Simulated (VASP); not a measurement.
# Pt (Fm-3m) in VASP: relaxation of cell and atoms with PBE+D3(BJ)

Aim: the relaxation of cell and atoms of Pt with PBE+D3(BJ).

Program: VASP 6.6.1. These are calculated values, not measurements. Logs are shortened: lines on timing, memory, paths and dates and some standing lists are left out, and cuts for length are marked.

### 1 The cell of the first run

The structure is cubic, space group Fm-3m (No. 225). Conventional cell: a = 3.922 Å, b = 3.922 Å, c = 3.922 Å, α = 90.00°, β = 90.00°, γ = 90.00°. Within 3.7 Å of Pt (site symmetry m-3m) lie 12 Pt at 2.77 Å.

### 2 Relaxation of cell and atoms, PBE+D3(BJ)

Input file INCAR:

```
SYSTEM = Pt
  PREC = Accurate
  ENCUT = 500
  EDIFF = 1E-7
  ISMEAR = 0
  SIGMA = 0.1
  LREAL = .FALSE.
  LASPH = .TRUE.
  NELM = 120
  ALGO = Normal
  ISIF = 3
  LWAVE = .FALSE.
  LCHARG = .FALSE.
  GGA = PE
  IVDW = 12
  IBRION = 2
  NSW = 100
  EDIFFG = -0.002
  GGA_COMPAT = .FALSE.
  NELMIN = 4
```

Input file KPOINTS:

```
regular mesh
0
G
  18 18 18
  0 0 0
```

Input file POSCAR:

```
Pt
1.0
    0.0000000000      1.9609000000      1.9609000000
    1.9609000000      0.0000000000      1.9609000000
    1.9609000000      1.9609000000      0.0000000000
Pt
1
Direct
    0.0000000000      0.0000000000      0.0000000000
```

Potentials or basis: VASP PAW PBE potentials, release 64 (Pt).

Run with:

```bash
$ cat potpaw_PBE.64/Pt/POTCAR > POTCAR
$ mpirun -np 1 vasp_std > vasp.out
```

OUTCAR:

```text
SYSTEM = Pt
   PREC = Accurate
   ENCUT = 500
   EDIFF = 1E-7
   ISMEAR = 0
   LREAL = .FALSE.
   LASPH = .TRUE.
   NELM = 120
   ISIF = 3
   GGA = PE
   IVDW = 12
   IBRION = 2
   NSW = 100
   EDIFFG = -0.002
   NELMIN = 4
 IVDW          = 12

 ion  position               nearest neighbor table
   1  0.000  0.000  0.000-

  LATTYP: Found a face centered cubic cell.
 ALAT       =     3.9218000000

  Lattice vectors:

 A1 = (   0.0000000000,   1.9609000000,   1.9609000000)
 A2 = (   1.9609000000,   0.0000000000,   1.9609000000)
 A3 = (   1.9609000000,   1.9609000000,   0.0000000000)

Analysis of symmetry for initial positions (statically):
=====================================================================
 Subroutine PRICEL returns:
 Original cell was already a primitive cell.

 Routine SETGRP: Setting up the symmetry group for a
 face centered cubic supercell.

 Subroutine GETGRP returns: Found 48 space group operations
 (whereof 48 operations were pure point group operations)
 out of a pool of 48 trial point group operations.

The static configuration has the point symmetry O_h .

Analysis of symmetry for dynamics (positions and initial velocities):
=====================================================================
 Subroutine PRICEL returns:
 Original cell was already a primitive cell.

 Routine SETGRP: Setting up the symmetry group for a
 face centered cubic supercell.

 Subroutine GETGRP returns: Found 48 space group operations
 (whereof 48 operations were pure point group operations)
 out of a pool of 48 trial point group operations.

The dynamic configuration has the point symmetry O_h .

 Subroutine INISYM returns: Found 48 space group operations
 (whereof 48 operations are pure point group operations),
 and found     1 'primitive' translations

----------------------------------------------------------------------------------------

                                     Primitive cell

  volume of cell :      15.0798

  direct lattice vectors                    reciprocal lattice vectors
     0.000000000  1.960900000  1.960900000    -0.254984956  0.254984956  0.254984956
     1.960900000  0.000000000  1.960900000     0.254984956 -0.254984956  0.254984956
     1.960900000  1.960900000  0.000000000     0.254984956  0.254984956 -0.254984956

  length of vectors
     2.773131374  2.773131374  2.773131374     0.441646899  0.441646899  0.441646899

  position of ions in fractional coordinates (direct lattice)
     0.000000000  0.000000000  0.000000000

  ion indices of the primitive-cell ions
   primitive index   ion index
                 1           1

----------------------------------------------------------------------------------------

 KPOINTS: regular mesh

Automatic generation of k-mesh.
 Grid dimensions read from file:
 generate k-points for:   18   18   18

 Generating k-lattice:

  Cartesian coordinates                     Fractional coordinates (reciprocal lattice)
    -0.014165831  0.014165831  0.014165831     0.055555556  0.000000000  0.000000000
     0.014165831 -0.014165831  0.014165831     0.000000000  0.055555556  0.000000000
     0.014165831  0.014165831 -0.014165831     0.000000000  0.000000000  0.055555556

  Length of vectors
     0.024535939  0.024535939  0.024535939

  Shift w.r.t. Gamma in fractional coordinates (k-lattice)
     0.000000000  0.000000000  0.000000000

 Subroutine IBZKPT returns following result:
 ===========================================

 Found    195 irreducible k-points:

 Following reciprocal coordinates:
            Coordinates               Weight
  0.000000  0.000000  0.000000      1.000000
  0.055556  0.000000  0.000000      8.000000
  0.111111  0.000000  0.000000      8.000000
  0.166667  0.000000  0.000000      8.000000
  0.222222  0.000000  0.000000      8.000000
  0.277778  0.000000  0.000000      8.000000
[... 16 lines left out ...]
 -0.277778  0.055556  0.000000     24.000000
 -0.222222  0.055556  0.000000     24.000000
 [... further k-points ...]
   k-points           NKPTS =    195   k-points in BZ     NKDIM =    195   number of bands    NBANDS=      9
   number of dos      NEDOS =    301   number of ions     NIONS =      1
   total plane-waves  NPLWV =   8000
   dimension x,y,z NGX =    20 NGY =   20 NGZ =   20
   dimension x,y,z NGXF=    40 NGYF=   40 NGZF=   40
   ions per type =               1
   NGX,Y,Z   is equivalent  to a cutoff of  11.99, 11.99, 11.99 a.u.
   NGXF,Y,Z  is equivalent  to a cutoff of  23.98, 23.98, 23.98 a.u.
 SYSTEM =  Pt
   PREC   = accura    normal or accurate (medium, high low for compatibility)
   ISTART =      0    job   : 0-new  1-cont  2-samecut
   ICHARG =      2    charge: 1-file 2-atom 10-const
   ISPIN  =      1    spin polarized calculation?
   LNONCOLLINEAR =      F non collinear calculations
   LSORBIT =      F    spin-orbit coupling
   LASPH  =      T    aspherical Exc in radial PAW
   ENCUT  =  500.0 eV  36.75 Ry    6.06 a.u.   5.06  5.06  5.06*2*pi/ulx,y,z
   NELM   =    120;   NELMIN=  4; NELMDL= -5     # of ELM steps
   EDIFF  = 0.1E-06   stopping-criterion for ELM
   LREAL  =      F    real-space projection
   EDIFFG = -.2E-02   stopping-criterion for IOM
   NSW    =    100    number of steps for IOM
   IBRION =      2    ionic relax: 0-MD 1-quasi-New 2-CG
   NFREE  =      1    steps in history (QN), initial steepest desc. (CG)
   ISIF   =      3    stress and relaxation
   ISYM   =      2    0-nonsym 1-usesym 2-fastsym
   POTIM  = 0.5000    time-step for ionic-motion
   TEBEG  =    0.0;   TEEND  =   0.0 temperature during run
   PSTRESS=    0.0 pullay stress
   NELECT =      10.0000    total number of electrons
   NUPDOWN=      -1.0000    fix difference up-down
   EMIN   =  10.00;   EMAX   =-10.00  energy-range for DOS
   EFERMI =   0.00;   METHOD = LEGACY
   ISMEAR =     0;   SIGMA  =   0.10  broadening in eV -4-tet -1-fermi 0-gaus
   EFERMI_NEDOS =   21; number of points for ismear=-14 and -15
   IALGO  =     38    algorithm
   IMIX   =      4    mixing-type and parameters
     AMIX     =   0.40;   BMIX     =  1.00
     AMIX_MAG =   1.60;   BMIX_MAG =  1.00
  volume/ion in A,a.u.               =      15.08       101.76
  Fermi-wavevector in a.u.,A,eV,Ry     =   1.427609  2.697791 27.729605  2.038068
  Thomas-Fermi vector in A             =   2.547760
   LORBIT       =      0    0 simple, 1 ext, 2 COOP (PROOUT), +10 PAW based schemes
   GGA     = PE    functional components
   LHFCALC =     F    Hartree Fock is set to
   AEXX    =    0.0000 exact exchange contribution
   IVDW    =    12    specifies the selected vdW correction
   LEPSILON=     F    determine dielectric tensor
   LRPA    =     F    only Hartree local field effects (RPA)
 conjugate gradient relaxation of ions
 non-spin polarized calculation
 Gauss-broadening in eV      SIGMA  =   0.10
  energy-cutoff  :      500.00
  volume of cell :       15.08
 maximum number of plane-waves:       392
   NGX = 11   NGY = 11   NGZ = 11

--------------------------------------- Ionic step        1  -------------------------------------------

 number of electron      10.0000001 magnetization

 Free energy of the ion-electron system (eV)
  ---------------------------------------------------
  ext. energy  EPLUGINS =         0.00000000
  ---------------------------------------------------
  free energy    TOTEN  =        -6.08425920 eV

  energy without entropy =       -6.07359486  energy(sigma->0) =       -6.07892703

------------------------ aborting loop because EDIFF is reached ----------------------------------------

 Edisp (eV)   -0.77932

 E8    (eV) :    -0.3574

  FORCE on cell =-STRESS in cart. coord.  units (eV):
  Direction    XX          YY          ZZ          XY          YZ          ZX
  --------------------------------------------------------------------------------------
  -------------------------------------------------------------------------------------
  Total       0.08500     0.08500     0.08500     0.00000     0.00000     0.00000
  in kB       9.03057     9.03057     9.03057     0.00000     0.00000     0.00000
  external pressure =        9.03 kB  Pullay stress =        0.00 kB
[... 59 lines left out ...]
  energy  without entropy=       -6.8517732353  energy(sigma->0) =       -6.85720740

--------------------------------------- Ionic step        3  -------------------------------------------

 number of electron      10.0000001 magnetization

 Free energy of the ion-electron system (eV)
  ---------------------------------------------------
  ext. energy  EPLUGINS =         0.00000000
  ---------------------------------------------------
  free energy    TOTEN  =        -6.08696690 eV

  energy without entropy =       -6.07624977  energy(sigma->0) =       -6.08160833

 E-fermi :  11.2076     XC(G=0): -13.4725

 val. band max:       11.2075468477   @ k =   0.5000   0.5000   0.0000
 cond. band min:      11.2088449383   @ k =  -0.3333   0.3889   0.1111
 fundamental gap:      0.0012980906
 Fermi energy:        11.2076405030

 k-point     1 :       0.0000    0.0000    0.0000
  band No.  band energies     occupation
      1       1.0238      2.00000
      2       7.4354      2.00000
      3       7.4354      2.00000
      4       7.4354      2.00000
      5       9.5791      2.00000
      6       9.5791      2.00000
      7      25.8544      0.00000
      8      30.8030      0.00000
      9      30.8030      0.00000
[... 265 lines left out ...]
 k-point    24 :      -0.2222    0.0556    0.0000
  band No.  band energies     occupation
      1       3.0643      2.00000
      2       6.9468      2.00000
      3       7.8250      2.00000
      4       7.8923      2.00000
      5       9.3868      2.00000
      6      10.0644      2.00000
      7      24.8799      0.00000
      8      27.7462      0.00000
      9      32.2443      0.00000

 [... further k-points ...]

------------------------ aborting loop because EDIFF is reached ----------------------------------------

 Edisp (eV)   -0.77675

 E8    (eV) :    -0.3562

  FORCE on cell =-STRESS in cart. coord.  units (eV):
  Direction    XX          YY          ZZ          XY          YZ          ZX
  --------------------------------------------------------------------------------------
  -------------------------------------------------------------------------------------
  Total       0.00143     0.00143     0.00143     0.00000     0.00000     0.00000
  in kB       0.15189     0.15189     0.15189     0.00000     0.00000     0.00000
  external pressure =        0.15 kB  Pullay stress =        0.00 kB
[... 16 lines left out ...]
  FREE ENERGIE OF THE ION-ELECTRON SYSTEM (eV)
  ---------------------------------------------------
  free  energy   TOTEN  =        -6.8637152376 eV

  energy  without entropy=       -6.8529981100  energy(sigma->0) =       -6.85835667

 reached required accuracy - stopping structural energy minimisation
```

Wall time 49 s (1 thread of Intel Xeon (Emerald Rapids), shared host); peak memory 0.16 GiB.

Results:

| Quantity | Value |
| --- | --- |
| Free energy | -6.8637 eV |
| Relaxed volume | 15.13 Å³/atom |
| Relaxed cell | a = 2.776 Å, b = 2.776 Å, c = 2.776 Å, α = 60.00°, β = 60.00°, γ = 60.00° |
| Space group after relaxing (to 0.1 Å) | Fm-3m (No. 225) |
| Energy gained by relaxing | 0.1 meV/atom |
| Ionic steps | 3 |
| Pressure after relaxing | 0.0 GPa |
| Band gap on the k mesh | zero (bands 5 and 6 overlap by 2.22 eV) |
| Dispersion energy per atom | -0.777 eV |

The path:
```tsv
step	energy change (eV)	largest force (eV/Å)	pressure (GPa)	volume (Å³)
1	0.0000	0.0000	0.90	15.08
2	0.0009	0.0000	-2.45	15.27
3	-0.0001	0.0000	0.02	15.13
```

Final structure:
```xyz
1
Lattice="0.0000 1.9630 1.9630 1.9630 0.0000 1.9630 1.9630 1.9630 0.0000" Properties=species:S:1:pos:R:3 pbc="T T T"
Pt    0.0000    0.0000    0.0000
```

Levels at points of the mesh, in eV from the Fermi level:
```
           k point  band 2  band 3  band 4  band 5  band 6  band 7  band 8  band 9
(0.00, 0.00, 0.00)   -3.77   -3.77   -3.77   -1.63   -1.63   14.65   19.60   19.60
(0.50, 0.00, 0.00)   -3.84   -3.84   -0.46    0.04    0.04    5.82   14.21   18.96
(0.50, 0.50, 0.00)   -6.59    0.00    0.49    0.49    1.79    8.85   11.38   11.38
```

Caveat: spin-orbit coupling is left out, which moves the levels of the heavy elements. Zero-point motion and thermal expansion aren't in these numbers.
